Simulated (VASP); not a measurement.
# Ag (Fm-3m) in VASP: relaxation of cell and atoms with PBE

Aim: the relaxation of cell and atoms of Ag with PBE.

Program: VASP 6.6.1. These are calculated values, not measurements. Logs are shortened: lines on timing, memory, paths and dates and some standing lists are left out, and cuts for length are marked.

## 1. The cell of the first run

Symmetry: Fm-3m, No. 225, cubic system. The conventional cell has a = 4.104 Å, b = 4.104 Å, c = 4.104 Å, α = 90.00°, β = 90.00°, γ = 90.00°. Ag (site symmetry m-3m) has 12 Ag at 2.90 Å within 3.8 Å.

## 2. Relaxation of cell and atoms, PBE

File INCAR:

```
  PREC = Accurate
  ENCUT = 500
  EDIFF = 1E-7
  ISMEAR = 1
  SIGMA = 0.1
  LREAL = False
  LASPH = True
  NELM = 120
  ALGO = Normal
  ISIF = 3
  LWAVE = False
  LCHARG = False
  GGA = PE
  IBRION = 2
  NSW = 80
  EDIFFG = -0.005
  GGA_COMPAT = False
  NELMIN = 4
```

File KPOINTS:

```
Automatic mesh
0
Gamma
  16 16 16
```

File POSCAR:

```
Ag
1.0
    0.0000000000      2.0521782000      2.0521782000
    2.0521782000      0.0000000000      2.0521782000
    2.0521782000      2.0521782000      0.0000000000
Ag
1
Direct
    0.0000000000      0.0000000000      0.0000000000
```

Potentials or basis: VASP PAW PBE potentials, release 64 (Ag).

On the command line:

```sh
> cat potpaw_PBE.64/Ag/POTCAR > POTCAR
> mpirun -np 1 vasp_std > vasp.out
```

OUTCAR:

```text
PREC = Accurate
   ENCUT = 500
   EDIFF = 1E-7
   ISMEAR = 1
   LREAL = False
   LASPH = True
   NELM = 120
   ISIF = 3
   GGA = PE
   IBRION = 2
   NSW = 80
   EDIFFG = -0.005
   NELMIN = 4

 ion  position               nearest neighbor table
   1  0.000  0.000  0.000-

  LATTYP: Found a face centered cubic cell.
 ALAT       =     4.1043564000

  Lattice vectors:

 A1 = (   0.0000000000,   2.0521782000,   2.0521782000)
 A2 = (   2.0521782000,   0.0000000000,   2.0521782000)
 A3 = (   2.0521782000,   2.0521782000,   0.0000000000)

Analysis of symmetry for initial positions (statically):
=====================================================================
 Subroutine PRICEL returns:
 Original cell was already a primitive cell.

 Routine SETGRP: Setting up the symmetry group for a
 face centered cubic supercell.

 Subroutine GETGRP returns: Found 48 space group operations
 (whereof 48 operations were pure point group operations)
 out of a pool of 48 trial point group operations.

The static configuration has the point symmetry O_h .

Analysis of symmetry for dynamics (positions and initial velocities):
=====================================================================
 Subroutine PRICEL returns:
 Original cell was already a primitive cell.

 Routine SETGRP: Setting up the symmetry group for a
 face centered cubic supercell.

 Subroutine GETGRP returns: Found 48 space group operations
 (whereof 48 operations were pure point group operations)
 out of a pool of 48 trial point group operations.

The dynamic configuration has the point symmetry O_h .

 Subroutine INISYM returns: Found 48 space group operations
 (whereof 48 operations are pure point group operations),
 and found     1 'primitive' translations

----------------------------------------------------------------------------------------

                                     Primitive cell

  volume of cell :      17.2852

  direct lattice vectors                    reciprocal lattice vectors
     0.000000000  2.052178200  2.052178200    -0.243643559  0.243643559  0.243643559
     2.052178200  0.000000000  2.052178200     0.243643559 -0.243643559  0.243643559
     2.052178200  2.052178200  0.000000000     0.243643559  0.243643559 -0.243643559

  length of vectors
     2.902218243  2.902218243  2.902218243     0.422003023  0.422003023  0.422003023

  position of ions in fractional coordinates (direct lattice)
     0.000000000  0.000000000  0.000000000

  ion indices of the primitive-cell ions
   primitive index   ion index
                 1           1

----------------------------------------------------------------------------------------

 KPOINTS: Automatic mesh

Automatic generation of k-mesh.
 Grid dimensions read from file:
 generate k-points for:   16   16   16

 Generating k-lattice:

  Cartesian coordinates                     Fractional coordinates (reciprocal lattice)
    -0.015227722  0.015227722  0.015227722     0.062500000  0.000000000  0.000000000
     0.015227722 -0.015227722  0.015227722     0.000000000  0.062500000  0.000000000
     0.015227722  0.015227722 -0.015227722     0.000000000  0.000000000  0.062500000

  Length of vectors
     0.026375189  0.026375189  0.026375189

  Shift w.r.t. Gamma in fractional coordinates (k-lattice)
     0.000000000  0.000000000  0.000000000

 Subroutine IBZKPT returns following result:
 ===========================================

 Found    145 irreducible k-points:

 Following reciprocal coordinates:
            Coordinates               Weight
  0.000000  0.000000  0.000000      1.000000
  0.062500  0.000000  0.000000      8.000000
  0.125000  0.000000  0.000000      8.000000
  0.187500  0.000000  0.000000      8.000000
  0.250000  0.000000  0.000000      8.000000
  0.312500  0.000000  0.000000      8.000000
[... 16 lines left out ...]
 -0.125000  0.062500  0.000000     24.000000
 -0.062500  0.062500  0.000000     12.000000
 [... further k-points ...]
   k-points           NKPTS =    145   k-points in BZ     NKDIM =    145   number of bands    NBANDS=      9
   number of dos      NEDOS =    301   number of ions     NIONS =      1
   total plane-waves  NPLWV =  13824
   dimension x,y,z NGX =    24 NGY =   24 NGZ =   24
   dimension x,y,z NGXF=    48 NGYF=   48 NGZF=   48
   ions per type =               1
   NGX,Y,Z   is equivalent  to a cutoff of  13.75, 13.75, 13.75 a.u.
   NGXF,Y,Z  is equivalent  to a cutoff of  27.50, 27.50, 27.50 a.u.
 SYSTEM =  unknown system
   PREC   = accura    normal or accurate (medium, high low for compatibility)
   ISTART =      0    job   : 0-new  1-cont  2-samecut
   ICHARG =      2    charge: 1-file 2-atom 10-const
   ISPIN  =      1    spin polarized calculation?
   LNONCOLLINEAR =      F non collinear calculations
   LSORBIT =      F    spin-orbit coupling
   LASPH  =      T    aspherical Exc in radial PAW
   ENCUT  =  500.0 eV  36.75 Ry    6.06 a.u.   5.29  5.29  5.29*2*pi/ulx,y,z
   NELM   =    120;   NELMIN=  4; NELMDL= -5     # of ELM steps
   EDIFF  = 0.1E-06   stopping-criterion for ELM
   LREAL  =      F    real-space projection
   EDIFFG = -.5E-02   stopping-criterion for IOM
   NSW    =     80    number of steps for IOM
   IBRION =      2    ionic relax: 0-MD 1-quasi-New 2-CG
   NFREE  =      1    steps in history (QN), initial steepest desc. (CG)
   ISIF   =      3    stress and relaxation
   ISYM   =      2    0-nonsym 1-usesym 2-fastsym
   POTIM  = 0.5000    time-step for ionic-motion
   TEBEG  =    0.0;   TEEND  =   0.0 temperature during run
   PSTRESS=    0.0 pullay stress
   NELECT =      11.0000    total number of electrons
   NUPDOWN=      -1.0000    fix difference up-down
   EMIN   =  10.00;   EMAX   =-10.00  energy-range for DOS
   EFERMI =   0.00;   METHOD = LEGACY
   ISMEAR =     1;   SIGMA  =   0.10  broadening in eV -4-tet -1-fermi 0-gaus
   EFERMI_NEDOS =   21; number of points for ismear=-14 and -15
   IALGO  =     38    algorithm
   IMIX   =      4    mixing-type and parameters
     AMIX     =   0.40;   BMIX     =  1.00
     AMIX_MAG =   1.60;   BMIX_MAG =  1.00
  volume/ion in A,a.u.               =      17.29       116.65
  Fermi-wavevector in a.u.,A,eV,Ry     =   1.408145  2.661008 26.978609  1.982872
  Thomas-Fermi vector in A             =   2.530332
   LORBIT       =      0    0 simple, 1 ext, 2 COOP (PROOUT), +10 PAW based schemes
   GGA     = PE    functional components
   LHFCALC =     F    Hartree Fock is set to
   AEXX    =    0.0000 exact exchange contribution
   IVDW    =     0    specifies the selected vdW correction
   LEPSILON=     F    determine dielectric tensor
   LRPA    =     F    only Hartree local field effects (RPA)
 conjugate gradient relaxation of ions
 non-spin polarized calculation
 Methfessel and Paxton  Order N= 1 SIGMA  =   0.10
  energy-cutoff  :      500.00
  volume of cell :       17.29
 maximum number of plane-waves:       452
 NGX is ok and might be reduce to    24

--------------------------------------- Ionic step        1  -------------------------------------------

 number of electron      10.9999999 magnetization

 Free energy of the ion-electron system (eV)
  ---------------------------------------------------
  ext. energy  EPLUGINS =         0.00000000
  ---------------------------------------------------
  free energy    TOTEN  =        -2.71383187 eV

  energy without entropy =       -2.71333686  energy(sigma->0) =       -2.71366687

------------------------ aborting loop because EDIFF is reached ----------------------------------------

  FORCE on cell =-STRESS in cart. coord.  units (eV):
  Direction    XX          YY          ZZ          XY          YZ          ZX
  --------------------------------------------------------------------------------------
  -------------------------------------------------------------------------------------
  Total        0.3286797      0.3286797      0.3286797     -0.0000000      0.0000000      0.0000000
  in kB       30.4655009     30.4655009     30.4655009     -0.0000000      0.0000000      0.0000000
  external PRESSURE =      30.4655009 kB  Pullay stress =       0.0000000 kB

 VOLUME and BASIS-vectors are now :
 -----------------------------------------------------------------------------
  energy-cutoff  :      500.00
  volume of cell :       17.29
      direct lattice vectors                 reciprocal lattice vectors
     0.000000000  2.052178200  2.052178200    -0.243643559  0.243643559  0.243643559
     2.052178200  0.000000000  2.052178200     0.243643559 -0.243643559  0.243643559
     2.052178200  2.052178200  0.000000000     0.243643559  0.243643559 -0.243643559
[... 36 lines left out ...]
 POSITION                                       TOTAL-FORCE (eV/Angst)
 -----------------------------------------------------------------------------------
      2.08472      0.00000      2.08472        -0.000000     -0.000000      0.000000
 -----------------------------------------------------------------------------------
    total drift:                                0.000000      0.000000      0.000000

  FREE ENERGIE OF THE ION-ELECTRON SYSTEM (eV)
  ---------------------------------------------------
  free  energy   TOTEN  =        -2.7176276787 eV

  energy  without entropy=       -2.7171975320  energy(sigma->0) =       -2.71748430

--------------------------------------- Ionic step        3  -------------------------------------------

 number of electron      11.0000000 magnetization

 Free energy of the ion-electron system (eV)
  ---------------------------------------------------
  ext. energy  EPLUGINS =         0.00000000
  ---------------------------------------------------
  free energy    TOTEN  =        -2.71884592 eV

  energy without entropy =       -2.71834492  energy(sigma->0) =       -2.71867892

 E-fermi :   7.7720     XC(G=0): -11.9435

 val. band max:        7.7455415650   @ k =   0.5000   0.0625   0.0000
 cond. band min:       7.7781078581   @ k =   0.5000   0.1875   0.0625
 fundamental gap:      0.0325662930
 Fermi energy:         7.7720210819

 k-point     1 :       0.0000    0.0000    0.0000
  band No.  band energies     occupation
      1       0.3780      2.00000
      2       3.1743      2.00000
      3       3.1743      2.00000
      4       3.1743      2.00000
      5       4.1289      2.00000
      6       4.1289      2.00000
      7      23.7421      0.00000
      8      27.0545      0.00000
      9      27.0545      0.00000

 k-point     2 :       0.0625    0.0000    0.0000
  band No.  band energies     occupation
      1       0.4958      2.00000
      2       3.1488      2.00000
      3       3.2058      2.00000
      4       3.2058      2.00000
      5       4.1171      2.00000
      6       4.1171      2.00000
      7      23.7413      0.00000
      8      26.0343      0.00000
      9      27.0857      0.00000
[... 253 lines left out ...]
 k-point    24 :      -0.0625    0.0625    0.0000
  band No.  band energies     occupation
      1       0.6876      2.00000
      2       3.0957      2.00000
      3       3.2488      2.00000
      4       3.2756      2.00000
      5       4.0563      2.00000
      6       4.1483      2.00000
      7      23.6705      0.00000
      8      25.0660      0.00000
      9      26.4174      0.00000

 [... further k-points ...]

------------------------ aborting loop because EDIFF is reached ----------------------------------------

  FORCE on cell =-STRESS in cart. coord.  units (eV):
  Direction    XX          YY          ZZ          XY          YZ          ZX
  --------------------------------------------------------------------------------------
  -------------------------------------------------------------------------------------
  Total        0.0014170      0.0014170      0.0014170      0.0000000      0.0000000     -0.0000000
  in kB        0.1273014      0.1273014      0.1273014      0.0000000      0.0000000     -0.0000000
  external PRESSURE =       0.1273014 kB  Pullay stress =       0.0000000 kB

 VOLUME and BASIS-vectors are now :
 -----------------------------------------------------------------------------
  energy-cutoff  :      500.00
  volume of cell :       17.83
      direct lattice vectors                 reciprocal lattice vectors
    -0.000000000  2.073648649  2.073648649    -0.241120886  0.241120886  0.241120886
     2.073648649  0.000000000  2.073648649     0.241120886 -0.241120886  0.241120886
     2.073648649  2.073648649  0.000000000     0.241120886  0.241120886 -0.241120886

 POSITION                                       TOTAL-FORCE (eV/Angst)
 -----------------------------------------------------------------------------------
     -0.00000      0.00000      0.00000         0.000000      0.000000      0.000000
 -----------------------------------------------------------------------------------
    total drift:                               -0.000000      0.000000      0.000000

  FREE ENERGIE OF THE ION-ELECTRON SYSTEM (eV)
  ---------------------------------------------------
  free  energy   TOTEN  =        -2.7188459174 eV

  energy  without entropy=       -2.7183449249  energy(sigma->0) =       -2.71867892

 reached required accuracy - stopping structural energy minimisation
```

It took 34 s on 1 thread of Intel Xeon 8481C, shared host; peak memory 0.16 GiB.

Results:

| Item | Value |
| --- | --- |
| Free energy | -2.7188 eV |
| Relaxed volume | 17.83 Å³/atom |
| Relaxed cell | a = 2.933 Å, b = 2.933 Å, c = 2.933 Å, α = 60.00°, β = 60.00°, γ = 60.00° |
| Space group after relaxing (to 0.1 Å) | Fm-3m (No. 225) |
| Energy gained by relaxing | 5.0 meV/atom |
| Ionic steps | 3 |
| Pressure after relaxing | 0.0 GPa |
| Band gap on the k mesh | zero (an odd number of electrons rules out a gap without spin polarisation) |

The path:
| step | energy change (eV) | largest force (eV/Å) | pressure (GPa) | volume (Å³) |
| --- | --- | --- | --- | --- |
| 1 | 0.0000 | 0.0000 | 3.05 | 17.29 |
| 2 | -0.0038 | 0.0000 | -1.34 | 18.12 |
| 3 | -0.0050 | 0.0000 | 0.01 | 17.83 |

Final structure:
```yaml
crystal:
  lattice:
    - [0.00000, 2.07365, 2.07365]
    - [2.07365, 0.00000, 2.07365]
    - [2.07365, 2.07365, 0.00000]
  atoms:
    - { symbol: Ag, position: [0.00000, 0.00000, 0.00000] }
```

The gap in the log of VASP goes by the Fermi energy; the results here count the filled bands.